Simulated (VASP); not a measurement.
# AlGaAs2 (P-4m2) in VASP: notebook

Aim: see how the results for AlGaAs2 move with the level of theory and the settings. Levels: HSE06, PBEsol+D3(BJ), PBEsol, r2SCAN. Tasks: single point.

Everything below comes from runs of VASP 6.6.1. Logs are shortened: lines on timing, memory, paths and dates and some standing lists are left out, and cuts for length are marked.

## Step 1: The cell of the first run

Symmetry: P-4m2, No. 115, tetragonal system. Conventional cell: a = 4.016 Å, b = 4.016 Å, c = 5.662 Å, α = 90.00°, β = 90.00°, γ = 90.00°. Within 3.2 Å of Al (site symmetry -4m2) lie 4 As at 2.45 Å. As (site symmetry 2mm) has 2 Al at 2.45 Å and 2 Ga at 2.46 Å within 3.2 Å. Within 3.2 Å of Ga (site symmetry -4m2) lie 4 As at 2.46 Å.

## Step 2: Single point, HSE06

The input, POSCAR:

```
AlGaAs2
1.0
    4.0155116271      0.0000000000      0.0000000000
    0.0000000000      4.0155116271      0.0000000000
    0.0000000000      0.0000000000      5.6623033930
Al As Ga
1 2 1
Direct
    0.0000000000      0.0000000000      0.0000000000
    0.0000000000      0.5000000000      0.2492713591
    0.5000000000      0.0000000000      0.7507286409
    0.5000000000      0.5000000000      0.5000000000
```

The input, INCAR.step1:

```
PREC = Accurate
ENCUT = 400
EDIFF = 1E-5
ISMEAR = -1
SIGMA = 0.2
LREAL = False
LASPH = True
NELM = 120
ALGO = Normal
ISIF = 2
LWAVE = True
LCHARG = False
NBANDS = 31
GGA = PE
GGA_COMPAT = False
```

The input, INCAR.step2:

```
PREC = Accurate
ENCUT = 400
EDIFF = 1E-6
ISMEAR = -1
SIGMA = 0.2
LREAL = False
LASPH = True
NELM = 120
ALGO = Normal
ISIF = 2
LWAVE = False
LCHARG = False
GGA = PE
LHFCALC = True
HFSCREEN = 0.2079
PRECFOCK = Normal
NBANDS = 31
ISTART = 1
GGA_COMPAT = False
```

The input, KPOINTS:

```
regular mesh
0
Gamma
  4 4 2
```

Potentials or basis: VASP PAW PBE potentials, release 64 (Al, As_d, Ga_d).

Run with:

```bash
$ cat potpaw_PBE.64/Al/POTCAR potpaw_PBE.64/As_d/POTCAR potpaw_PBE.64/Ga_d/POTCAR > POTCAR
$ cp INCAR.step1 INCAR
$ mpirun -np 1 vasp_std > vasp.out
$ cp INCAR.step2 INCAR
$ mpirun -np 1 vasp_std > vasp.out
```

OUTCAR:

```text
PREC = Accurate
   ENCUT = 400
   EDIFF = 1E-6
   ISMEAR = -1
   LREAL = False
   LASPH = True
   NELM = 120
   ISIF = 2
   GGA = PE
   LHFCALC = True
   HFSCREEN = 0.2079
   PRECFOCK = Normal
   ISTART = 1

 ion  position               nearest neighbor table
   1  0.000  0.000  0.000-   2 2.45   3 2.45   2 2.45   3 2.45
   2  0.000  0.500  0.249-   1 2.45   1 2.45   4 2.46   4 2.46
   3  0.500  0.000  0.751-   1 2.45   1 2.45   4 2.46   4 2.46
   4  0.500  0.500  0.500-   2 2.46   3 2.46   3 2.46   2 2.46

  LATTYP: Found a simple tetragonal cell.
 ALAT       =     4.0155116271
 C/A-ratio  =     1.4101075825

  Lattice vectors:

 A1 = (   4.0155116271,   0.0000000000,   0.0000000000)
 A2 = (   0.0000000000,   4.0155116271,   0.0000000000)
 A3 = (   0.0000000000,   0.0000000000,   5.6623033930)

Analysis of symmetry for initial positions (statically):
=====================================================================
 Subroutine PRICEL returns:
 Original cell was already a primitive cell.

 Routine SETGRP: Setting up the symmetry group for a
 simple tetragonal supercell.

 Subroutine GETGRP returns: Found  8 space group operations
 (whereof  8 operations were pure point group operations)
 out of a pool of 16 trial point group operations.

The static configuration has the point symmetry D_2d.

Analysis of symmetry for dynamics (positions and initial velocities):
=====================================================================
 Subroutine PRICEL returns:
 Original cell was already a primitive cell.

 Routine SETGRP: Setting up the symmetry group for a
 simple tetragonal supercell.

 Subroutine GETGRP returns: Found  8 space group operations
 (whereof  8 operations were pure point group operations)
 out of a pool of 16 trial point group operations.

The dynamic configuration has the point symmetry D_2d.

 Subroutine INISYM returns: Found  8 space group operations
 (whereof  8 operations are pure point group operations),
 and found     1 'primitive' translations

----------------------------------------------------------------------------------------

                                     Primitive cell

  volume of cell :      91.3009

  direct lattice vectors                    reciprocal lattice vectors
     4.015511627  0.000000000  0.000000000     0.249034268  0.000000000  0.000000000
     0.000000000  4.015511627  0.000000000     0.000000000  0.249034268  0.000000000
     0.000000000  0.000000000  5.662303393     0.000000000  0.000000000  0.176606573

  length of vectors
     4.015511627  4.015511627  5.662303393     0.249034268  0.249034268  0.176606573

  position of ions in fractional coordinates (direct lattice)
     0.000000000  0.000000000  0.000000000
     0.000000000  0.500000000  0.249271359
     0.500000000  0.000000000  0.750728641
     0.500000000  0.500000000  0.500000000

  ion indices of the primitive-cell ions
   primitive index   ion index
                 1           1
                 2           2
                 3           3
                 4           4

----------------------------------------------------------------------------------------

 KPOINTS: regular mesh

Automatic generation of k-mesh.
 Grid dimensions read from file:
 generate k-points for:    4    4    2

 Generating k-lattice:

  Cartesian coordinates                     Fractional coordinates (reciprocal lattice)
     0.062258567  0.000000000  0.000000000     0.250000000  0.000000000  0.000000000
     0.000000000  0.062258567  0.000000000     0.000000000  0.250000000  0.000000000
     0.000000000  0.000000000  0.088303287     0.000000000  0.000000000  0.500000000

  Length of vectors
     0.062258567  0.062258567  0.088303287

  Shift w.r.t. Gamma in fractional coordinates (k-lattice)
     0.000000000  0.000000000  0.000000000

 Subroutine IBZKPT returns following result:
 ===========================================

 Found     12 irreducible k-points:

 Following reciprocal coordinates:
            Coordinates               Weight
  0.000000  0.000000  0.000000      1.000000
  0.250000  0.000000  0.000000      4.000000
  0.500000  0.000000  0.000000      2.000000
  0.250000  0.250000  0.000000      4.000000
  0.500000  0.250000  0.000000      4.000000
  0.500000  0.500000  0.000000      1.000000
  0.000000  0.000000  0.500000      1.000000
  0.250000  0.000000  0.500000      4.000000
  0.500000  0.000000  0.500000      2.000000
  0.250000  0.250000  0.500000      4.000000
  0.500000  0.250000  0.500000      4.000000
  0.500000  0.500000  0.500000      1.000000
   k-points           NKPTS =     12   k-points in BZ     NKDIM =     32   number of bands    NBANDS=     31
   number of dos      NEDOS =    301   number of ions     NIONS =      4
   total plane-waves  NPLWV =  31360
   dimension x,y,z NGX =    28 NGY =   28 NGZ =   40
   dimension x,y,z NGXF=    56 NGYF=   56 NGZF=   80
   ions per type =               1   2   1
[... 98 lines left out ...]

 k-point     3 :       0.5000    0.0000    0.0000
  band No.  band energies     occupation
      1     -35.6067      2.00000
      2     -35.6063      2.00000
      3     -35.6020      2.00000
      4     -35.6009      2.00000
      5     -35.5830      2.00000
      6     -35.5827      2.00000
[... 23 lines left out ...]
     30       9.4374      0.00000
     31       9.7500      0.00000

 k-point     4 :       0.2500    0.2500    0.0000
  band No.  band energies     occupation
      1     -35.6072      2.00000
      2     -35.6059      2.00000
      3     -35.6016      2.00000
      4     -35.6014      2.00000
      5     -35.5835      2.00000
      6     -35.5823      2.00000
[... 23 lines left out ...]
     30      10.3547      0.00000
     31      10.3928      0.00000

 k-point     5 :       0.5000    0.2500    0.0000
  band No.  band energies     occupation
      1     -35.6075      2.00000
      2     -35.6057      2.00000
      3     -35.6013      2.00000
      4     -35.6008      2.00000
      5     -35.5838      2.00000
      6     -35.5820      2.00000
[... 23 lines left out ...]
     30      12.4464      0.00000
     31      12.5861      0.00000

 k-point     6 :       0.5000    0.5000    0.0000
  band No.  band energies     occupation
      1     -35.6079      2.00000
      2     -35.6053      2.00000
      3     -35.6007      2.00000
      4     -35.6006      2.00000
      5     -35.5842      2.00000
      6     -35.5817      2.00000
[... 23 lines left out ...]
     30      14.2135      0.00000
     31      14.2926      0.00000

 k-point     7 :       0.0000    0.0000    0.5000
  band No.  band energies     occupation
      1     -35.6064      2.00000
      2     -35.6064      2.00000
      3     -35.6021      2.00000
      4     -35.6021      2.00000
      5     -35.5827      2.00000
      6     -35.5827      2.00000
[... 23 lines left out ...]
     30      10.6109      0.00000
     31      10.6109      0.00000

 k-point     8 :       0.2500    0.0000    0.5000
  band No.  band energies     occupation
      1     -35.6065      2.00000
      2     -35.6064      2.00000
      3     -35.6021      2.00000
      4     -35.6015      2.00000
      5     -35.5829      2.00000
      6     -35.5828      2.00000
[... 23 lines left out ...]
     30       9.5528      0.00000
     31       9.8701      0.00000

 k-point     9 :       0.5000    0.0000    0.5000
  band No.  band energies     occupation
      1     -35.6067      2.00000
      2     -35.6064      2.00000
      3     -35.6020      2.00000
      4     -35.6009      2.00000
      5     -35.5830      2.00000
      6     -35.5828      2.00000
[... 23 lines left out ...]
     30      11.2190      0.00000
     31      11.3411      0.00000

 k-point    10 :       0.2500    0.2500    0.5000
  band No.  band energies     occupation
      1     -35.6066      2.00000
      2     -35.6064      2.00000
      3     -35.6015      2.00000
      4     -35.6014      2.00000
      5     -35.5830      2.00000
      6     -35.5828      2.00000
[... 23 lines left out ...]
     30       9.4945      0.00000
     31       9.6797      0.00000

 k-point    11 :       0.5000    0.2500    0.5000
  band No.  band energies     occupation
      1     -35.6068      2.00000
      2     -35.6064      2.00000
      3     -35.6014      2.00000
      4     -35.6008      2.00000
      5     -35.5832      2.00000
      6     -35.5828      2.00000
[... 23 lines left out ...]
     30      11.2873      0.00000
     31      11.3947      0.00000

 k-point    12 :       0.5000    0.5000    0.5000
  band No.  band energies     occupation
      1     -35.6070      2.00000
      2     -35.6066      2.00000
      3     -35.6008      2.00000
      4     -35.6008      2.00000
      5     -35.5834      2.00000
      6     -35.5829      2.00000
[... 23 lines left out ...]
     30       9.2791      0.00000
     31       9.7939      0.00000

------------------------ aborting loop because EDIFF is reached ----------------------------------------

  FORCE on cell =-STRESS in cart. coord.  units (eV):
  Direction    XX          YY          ZZ          XY          YZ          ZX
  --------------------------------------------------------------------------------------
  -------------------------------------------------------------------------------------
  Total        0.3290768      0.3290768     -0.1770528      0.0000000      0.0000000     -0.0000000
  in kB        5.7747463      5.7747463     -3.1069794      0.0000000      0.0000000     -0.0000000
  external PRESSURE =       2.8141711 kB  Pullay stress =       0.0000000 kB

 VOLUME and BASIS-vectors are now :
 -----------------------------------------------------------------------------
  energy-cutoff  :      400.00
  volume of cell :       91.30
      direct lattice vectors                 reciprocal lattice vectors
     4.015511627  0.000000000  0.000000000     0.249034268  0.000000000  0.000000000
     0.000000000  4.015511627  0.000000000     0.000000000  0.249034268  0.000000000
     0.000000000  0.000000000  5.662303393     0.000000000  0.000000000  0.176606573

 POSITION                                       TOTAL-FORCE (eV/Angst)
 -----------------------------------------------------------------------------------
      0.00000      0.00000      0.00000        -0.000000     -0.000000      0.000000
      0.00000      2.00776      1.41145         0.000000      0.000000     -0.040831
      2.00776      0.00000      4.25085        -0.000000      0.000000      0.040831
      2.00776      2.00776      2.83115        -0.000000      0.000000      0.000000
 -----------------------------------------------------------------------------------
    total drift:                                0.000002      0.000023      0.000019

  FREE ENERGIE OF THE ION-ELECTRON SYSTEM (eV)
  ---------------------------------------------------
  free  energy   TOTEN  =       -20.7865308516 eV

  energy  without entropy=      -20.7805774474  energy(sigma->0) =      -20.78355415
```

Run time: 30 min. Hardware: 1 thread of AMD EPYC 7R43 (Zen 3), shared host; peak memory 0.27 GiB.

What came out:

- Free energy: -20.7865 eV
- Pressure: 0.3 GPa
- Largest force: 0.041 eV/Å
- Band gap on the k mesh: 1.86 eV (least direct gap 1.93 eV)

Forces on the atoms (eV/Å):
```
Al   0.000  0.000  0.000
As   0.000  0.000 -0.041
As   0.000  0.000  0.041
Ga   0.000  0.000  0.000
```

Caveat: the k points lie up to 0.55 Å⁻¹ apart; the PAW data sets were made with another functional, which shifts forces and pressure a little.

## Step 3: Single point, PBEsol+D3(BJ)

The input, INCAR:

```
  ALGO = Normal
  EDIFF = 1E-6
  ENCUT = 500
  GGA = PS
  GGA_COMPAT = F
  ISIF = 2
  ISMEAR = 0
  IVDW = 12
  LASPH = T
  LCHARG = F
  LREAL = F
  LWAVE = F
  NBANDS = 21
  NELM = 120
  PREC = Accurate
  SIGMA = 0.01
```

The input, KPOINTS:

```
k-points
0
Gamma
  4 4 4
```

POSCAR is that of step 2.

Potentials or basis: VASP PAW PBE potentials, release 64 (Al, As, Ga_d).

Run with:

```bash
$ cat potpaw_PBE.64/Al/POTCAR potpaw_PBE.64/As/POTCAR potpaw_PBE.64/Ga_d/POTCAR > POTCAR
$ mpirun -np 1 vasp_std > vasp.out
```

It took 55 s on 1 thread of Intel Xeon 8481C, shared host; peak memory 0.21 GiB.

It converged, with:

| Property | Result |
| --- | --- |
| Free energy | -20.1999 eV |
| Pressure | -1.9 GPa |
| Largest force | 0.029 eV/Å |
| Band gap on the k mesh | 0.99 eV |
| Dispersion energy per atom | -0.291 eV |

Forces on the atoms (eV/Å):
```
Al   0.000  0.000  0.000
As   0.000  0.000  0.029
As   0.000  0.000 -0.029
Ga   0.000  0.000  0.000
```

Stress tensor (GPa, compression positive):
```
-1.61  0.00  0.00
 0.00 -1.61  0.00
 0.00  0.00 -2.51
```

Levels at points of the mesh, in eV from the valence-band top:
| k point | band 11 | band 12 | band 13 | band 14 | band 15 | band 16 |
| --- | --- | --- | --- | --- | --- | --- |
| (0.00, 0.00, 0.00) | -0.04 | 0.00 | 0.00 | 0.99 | 1.40 | 2.06 |
| (0.50, 0.00, 0.00) | -3.11 | -1.08 | -1.04 | 2.84 | 3.10 | 5.53 |
| (0.50, 0.50, 0.00) | -2.41 | -2.41 | -2.39 | 1.34 | 1.34 | 1.41 |
| (0.00, 0.00, 0.50) | -1.62 | -1.41 | -1.41 | 1.95 | 2.36 | 3.42 |
| (0.50, 0.00, 0.50) | -1.01 | -0.94 | -0.92 | 1.00 | 1.97 | 4.43 |
| (0.50, 0.50, 0.50) | -3.27 | -3.09 | -3.09 | 4.40 | 4.40 | 4.78 |

Caveat: the PAW data sets were made with another functional, which shifts forces and pressure a little. A k mesh can miss the band edges.

## Step 4: Single point, PBEsol

The input, INCAR:

```
SYSTEM = AlGaAs2
  ALGO = Normal
  EDIFF = 1E-6
  ENCUT = 500
  GGA = PS
  GGA_COMPAT = .FALSE.
  ISIF = 2
  ISMEAR = 0
  LASPH = .TRUE.
  LCHARG = .FALSE.
  LREAL = .FALSE.
  LWAVE = .FALSE.
  NBANDS = 21
  NELM = 120
  PREC = Accurate
  SIGMA = 0.05
```

The input, KPOINTS:

```
k-points
0
G
  4 4 4
  0 0 0
```

POSCAR is that of step 3.

Run with:

```bash
$ cat potpaw_PBE.64/Al/POTCAR potpaw_PBE.64/As/POTCAR potpaw_PBE.64/Ga_d/POTCAR > POTCAR
$ mpirun -np 1 vasp_std > vasp.out
```

It took 26 s on 1 thread of Intel Xeon 8481C, shared host; peak memory 0.2 GiB.

It converged, with:

- Free energy: -19.0365 eV
- Pressure: 0.1 GPa
- Largest force: 0.029 eV/Å
- Band gap on the k mesh: 0.99 eV

Forces on the atoms (eV/Å):
```
Al   0.000  0.000  0.000
As   0.000  0.000  0.029
As   0.000  0.000 -0.029
Ga   0.000  0.000  0.000
```

Stress tensor (GPa, compression positive):
```
 0.39  0.00  0.00
 0.00  0.39  0.00
 0.00  0.00 -0.51
```

Levels at points of the mesh, in eV from the valence-band top:
```
           k point  band 9  band 10  band 11  band 12  band 13  band 14  band 15  band 16  band 17  band 18
(0.00, 0.00, 0.00)   -2.43    -2.43    -0.04     0.00     0.00     0.99     1.40     2.06     3.95     3.96
(0.50, 0.00, 0.00)   -4.68    -3.12    -3.11    -1.08    -1.04     2.84     3.10     5.53     5.66     5.70
(0.50, 0.50, 0.00)   -5.60    -2.42    -2.41    -2.41    -2.39     1.34     1.34     1.41     2.38     9.99
(0.00, 0.00, 0.50)   -3.23    -1.62    -1.62    -1.41    -1.41     1.95     2.36     3.42     3.49     6.39
(0.50, 0.00, 0.50)   -5.79    -1.02    -1.01    -0.94    -0.92     1.00     1.97     4.43     4.44     4.70
(0.50, 0.50, 0.50)   -5.31    -3.45    -3.27    -3.09    -3.09     4.40     4.40     4.78     5.41     5.53
```

Caveat: the PAW data sets were made with another functional, which shifts forces and pressure a little. A k mesh can miss the band edges.

## Step 5: Single point, PBEsol

The input, INCAR:

```
PREC = Accurate ; ENCUT = 500
EDIFF = 1E-6 ; ISMEAR = 0
SIGMA = 0.01 ; LREAL = False
LASPH = True ; NELM = 120
ALGO = Normal ; ISIF = 2
LWAVE = False ; LCHARG = True
GGA = PS ; LELF = True
LVHAR = True ; NBANDS = 21
GGA_COMPAT = False
```

The input, KPOINTS:

```
regular mesh
0
Gamma
  5 5 5
```

POSCAR is that of step 4.

Run with:

```bash
$ cat potpaw_PBE.64/Al/POTCAR potpaw_PBE.64/As/POTCAR potpaw_PBE.64/Ga_d/POTCAR > POTCAR
$ mpirun -np 1 vasp_std > vasp.out
```

Run time: 56 s. Hardware: 1 thread of Intel Xeon (Emerald Rapids), shared host; peak memory 0.2 GiB.

It converged, with:

| Quantity | Value |
| --- | --- |
| Free energy | -19.1066 eV |
| Pressure | 0.0 GPa |
| Largest force | 0.040 eV/Å |
| Band gap on the k mesh | 1.00 eV |

Forces in eV/Å, atoms in the order of the input:
```
Al   0.000  0.000  0.000
As   0.000  0.000  0.040
As   0.000  0.000 -0.040
Ga   0.000  0.000  0.000
```

Stress tensor (GPa, compression positive):
```
 0.13  0.00  0.00
 0.00  0.13  0.00
 0.00  0.00 -0.17
```

Levels at points of the mesh, in eV from the valence-band top:
```tsv
k point	band 11	band 12	band 13	band 14	band 15	band 16
(0.00, 0.00, 0.00)	-0.04	0.00	0.00	1.00	1.41	2.06
```

Caveat: the PAW data sets were made with another functional, which shifts forces and pressure a little. A k mesh can miss the band edges.

## Step 6: Single point, r2SCAN

POSCAR is that of step 5.

The input, INCAR.step1:

```
SYSTEM = AlGaAs2
  ALGO = Normal
  EDIFF = 1E-5
  ENCUT = 550
  GGA = PE
  GGA_COMPAT = .FALSE.
  ISMEAR = 0
  LASPH = .TRUE.
  LCHARG = .FALSE.
  LREAL = .FALSE.
  LWAVE = .TRUE.
  NBANDS = 21
  NELM = 120
  PREC = Accurate
  SIGMA = 0.01
```

The input, INCAR.step2:

```
SYSTEM = AlGaAs2
  ALGO = Normal
  EDIFF = 1E-6
  ENCUT = 550
  GGA_COMPAT = .FALSE.
  ISIF = 2
  ISMEAR = 0
  ISTART = 1
  LASPH = .TRUE.
  LCHARG = .FALSE.
  LMIXTAU = .TRUE.
  LREAL = .FALSE.
  LWAVE = .FALSE.
  METAGGA = R2SCAN
  NBANDS = 21
  NELM = 120
  PREC = Accurate
  SIGMA = 0.01
```

The input, KPOINTS:

```
k-points
0
G
  4 4 4
  0 0 0
```

Potentials or basis: VASP PAW PBE potentials, release 64 (Al, As, Ga_d).

Run with:

```bash
$ cat potpaw_PBE.64/Al/POTCAR potpaw_PBE.64/As/POTCAR potpaw_PBE.64/Ga_d/POTCAR > POTCAR
$ cp INCAR.step1 INCAR
$ mpirun -np 1 vasp_std > vasp.out
$ cp INCAR.step2 INCAR
$ mpirun -np 1 vasp_std > vasp.out
```

Run time: 1.8 min. Hardware: 1 thread of Intel Xeon 8481C, shared host; peak memory 0.24 GiB.

It converged, with:

```yaml
Free_energy: -49.6483 eV
Pressure: 0.1 GPa
Largest_force: 0.028 eV/Å
Band_gap_on_the_k_mesh: 1.45 eV (least direct gap 1.53 eV)
```

Forces on the atoms (eV/Å):
```
Al   0.000  0.000  0.000
As   0.000  0.000 -0.028
As   0.000  0.000  0.028
Ga   0.000  0.000  0.000
```

Stress tensor (GPa, compression positive):
```
 0.34  0.00  0.00
 0.00  0.34  0.00
 0.00  0.00 -0.41
```

Levels at points of the mesh, in eV from the valence-band top:
```
           k point  band 11  band 12  band 13  band 14  band 15  band 16
(0.00, 0.00, 0.00)    -0.03     0.00     0.00     1.53     1.84     2.58
(0.50, 0.00, 0.00)    -3.14    -1.12    -1.06     3.29     3.61     6.08
(0.50, 0.50, 0.00)    -2.47    -2.47    -2.46     1.79     1.79     1.80
(0.00, 0.00, 0.50)    -1.66    -1.44    -1.44     2.37     2.80     3.92
(0.50, 0.00, 0.50)    -1.04    -0.96    -0.94     1.45     2.52     4.85
(0.50, 0.50, 0.50)    -3.32    -3.12    -3.12     4.88     4.88     5.22
```

Caveat: the PAW data sets were made with another functional, which shifts forces and pressure a little. A k mesh can miss the band edges.

## Step 7: The runs side by side

```tsv
level	potentials or basis	k mesh	cutoff (eV)	smearing	grid for exact exchange (PRECFOCK)	share of exact exchange	screening parameter	gap on the mesh (eV)	pressure (GPa)	largest force (eV/Å)
HSE06	VASP PAW PBE potentials, release 64 (Al, As_d, Ga_d)	4 × 4 × 2	400	fermi-dirac 0.2 eV	Normal	0.25	0.2079 1/Å	1.86	0.3	0.04
PBEsol+D3(BJ)	VASP PAW PBE potentials, release 64 (Al, As, Ga_d)	4 × 4 × 4	500	gaussian 0.01 eV	-	-	-	0.99	-1.9	0.03
PBEsol	VASP PAW PBE potentials, release 64 (Al, As, Ga_d)	4 × 4 × 4	500	gaussian 0.05 eV	-	-	-	0.99	0.1	0.03
PBEsol	VASP PAW PBE potentials, release 64 (Al, As, Ga_d)	5 × 5 × 5	500	gaussian 0.01 eV	-	-	-	1.00	0.0	0.04
r2SCAN	VASP PAW PBE potentials, release 64 (Al, As, Ga_d)	4 × 4 × 4	550	gaussian 0.01 eV	-	-	-	1.45	0.1	0.03
```

Alike in all rows: task single point; no spin polarisation; cell as given.

Caveats: some runs use coarse meshes; the PAW data sets were made with another functional, which shifts forces and pressure a little.

Total energies depend on the potentials used, so only differences within one code and one set of settings carry meaning.
